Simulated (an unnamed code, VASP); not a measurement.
## One calculation of ReF3, two programs

```
CELL_PARAMETERS angstrom
4.02588 0.00000 0.00000
0.00000 4.02588 0.00000
0.00000 0.00000 4.02588
ATOMIC_POSITIONS crystal
Re 0.00000 0.00000 0.00000
F 0.50000 0.00000 0.00000
F 0.00000 0.00000 0.50000
F 0.00000 0.50000 0.00000
```

Alike in both runs: task single point; functional PBEsol; k mesh 8 × 8 × 8; occupations gaussian, width 0.05 eV; collinear spin.

|  | VASP | unnamed code |
| --- | --- | --- |
| version | VASP 6.6.1 | unnamed code |
| potentials or method | VASP PAW PBE potentials, release 64 (Re, F) | scalar-relativistic, plane waves, PAW |
| plane-wave cutoff (eV) | 520 | 420 |
| valence electrons in the cell | 28 | 36 |

VASP gave:

* gap on the k mesh at the Fermi level (eV): none
* pressure (GPa): 0.8
* net moment per atom (μB): 0.49
* size of the moment on the site where the two differ most (μB): 1.63

Which values does the unnamed code return?

gap on the k mesh at the Fermi level (eV): none; pressure (GPa): -0.4; net moment per atom (μB): 0.49; size of the moment on the site where the two differ most (μB): 0.98.

VASP's potentials were made for PBE, not for PBEsol. Site moments also hang on the region over which each program counts them. A gap of «none» marks a metal or a gap that the smearing closes. VASP's potentials hold 28 valence electrons a cell and the unnamed code's 36, so a difference there can come from the potentials and not from the codes.

Neither program's run includes spin-orbit coupling.

Run times:

|  | VASP | unnamed code |
| --- | --- | --- |
| wall time | not given | 6 s |
| run on | 1 core | 4 threads |
| processor | Intel Xeon 6975P-C (Granite Rapids) | not recorded |
| launch command | `mpirun -np 1 vasp_std > vasp.out` | `dft run input.yaml --threads 4 --pin off --max-ram 4096MiB --backend cpu --events-out ev --progress --plain --runs-dir out` |

Each run was timed once on a shared host, so it is rough. A time includes anything else that the run computed. The unnamed code was a development build. These times show the scale of the cost.
